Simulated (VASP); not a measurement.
Write the native input for VASP 6.6.1 that does the following.

```yaml
Task: single point
Functional: r2SCAN
Potentials_or_basis: VASP PAW PBE potentials, release 64 (In_d, Sb)
Cutoff: 550 eV
k_mesh: 14 × 14 × 14
Occupations: gaussian, width 0.1 eV
Spin: no spin polarisation
Dipole_correction: no
Further_INCAR_settings: ALGO = Normal; EDIFF = 1e-06; NBANDS = 16
```

The system is InSb.

```
In Sb
1.0
    -2.90297    2.90297    1.58492
     2.90297   -2.90297    1.58492
     2.90297    2.90297   -1.58492
In Sb
1 1
Direct
  0.75000 0.25000 0.50000
  0.00000 0.00000 0.00000
```

The input as run:

POSCAR

```
InSb
1.0
   -2.9029705938      2.9029705938      1.5849190154
    2.9029705938     -2.9029705938      1.5849190154
    2.9029705938      2.9029705938     -1.5849190154
In Sb
1 1
Direct
    0.7500000000      0.2500000000      0.5000000000
    0.0000000000      0.0000000000      0.0000000000
```

INCAR.step1

```
SYSTEM = InSb
  PREC = Accurate
  ENCUT = 550
  ISMEAR = 0
  SIGMA = 0.1
  LREAL = .False.
  LASPH = .True.
  NELM = 120
  NBANDS = 16
  GGA = PE
  ALGO = Normal
  EDIFF = 1E-5
  LWAVE = .True.
  LCHARG = .False.
  GGA_COMPAT = .False.
```

INCAR.step2

```
SYSTEM = InSb
  PREC = Accurate
  ENCUT = 550
  EDIFF = 1E-6
  ISMEAR = 0
  SIGMA = 0.1
  LREAL = .False.
  LASPH = .True.
  NELM = 120
  ALGO = Normal
  ISIF = 2
  LWAVE = .False.
  LCHARG = .False.
  METAGGA = R2SCAN
  LMIXTAU = .True.
  NBANDS = 16
  ISTART = 1
  GGA_COMPAT = .False.
```

KPOINTS

```
regular mesh
0
Gamma
  14 14 14
  0 0 0
```

Potentials or basis: VASP PAW PBE potentials, release 64 (In_d, Sb).

The run is started by

```bash
$ cat potpaw_PBE.64/In_d/POTCAR potpaw_PBE.64/Sb/POTCAR > POTCAR
$ cp INCAR.step1 INCAR
$ mpirun -np 1 vasp_std > vasp.out
$ cp INCAR.step2 INCAR
$ mpirun -np 1 vasp_std > vasp.out
```

Results of the run:

```yaml
Pressure: 1.8 GPa
Band_gap_on_the_k_mesh: zero (bands 9 and 10 overlap by 4.48 eV)
```

Caveat: the PAW data sets were made with another functional, which shifts forces and pressure a little; spin-orbit coupling is left out, which moves the levels of the heavy elements.

Wall time 17 min on 1 thread of Oxide Virtual Turin-like Processor, on a shared host, peak memory 0.36 GiB.
